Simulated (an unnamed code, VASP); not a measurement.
**ZnO in VASP and in the unnamed code**

```
CELL_PARAMETERS angstrom
5.51757 0.00000 0.00000
0.00000 5.51757 0.00000
0.00000 0.00000 3.25878
ATOMIC_POSITIONS crystal
Zn 0.18197 0.18197 0.50000
Zn 0.81803 0.81803 0.50000
Zn 0.68197 0.31803 0.00000
Zn 0.31803 0.68197 0.00000
O 0.81725 0.18275 0.50000
O 0.18275 0.81725 0.50000
O 0.68275 0.68275 0.00000
O 0.31725 0.31725 0.00000
```

Alike in both runs: task single point; functional PBE; k mesh 6 × 6 × 8; occupations gaussian, width 0.05 eV; no spin polarisation.

```csv
,VASP,unnamed code
version,VASP 6.6.1,unnamed code
potentials or method,"VASP PAW PBE potentials, release 64 (Zn, O)","scalar-relativistic, plane waves, PAW"
plane-wave cutoff (eV),600,500
valence electrons in the cell,72,72
```

|  | VASP | unnamed code | unnamed code less VASP |
| --- | --- | --- | --- |
| gap on the k mesh at the Fermi level (eV) | 0.80 | 0.82 | +0.015 |
| rms of the force components (eV/Å) | 0.015 | 0.014 | -0.0010 |

Atom by atom the forces differ by 0.001 eV/Å (rms over components).

Cost of the runs:

- unnamed code: 17 s of wall time on 2 threads of an Arm Neoverse N1, started by `dft run input.yaml --threads 2 --pin off --max-ram 4096MiB --backend cpu --events-out ev --progress --plain --runs-dir out`.

Each time is that of a single run on a shared host, so it is rough. A run may also have computed things that aren't shown. The unnamed code was a development build. These times show the scale of the cost.
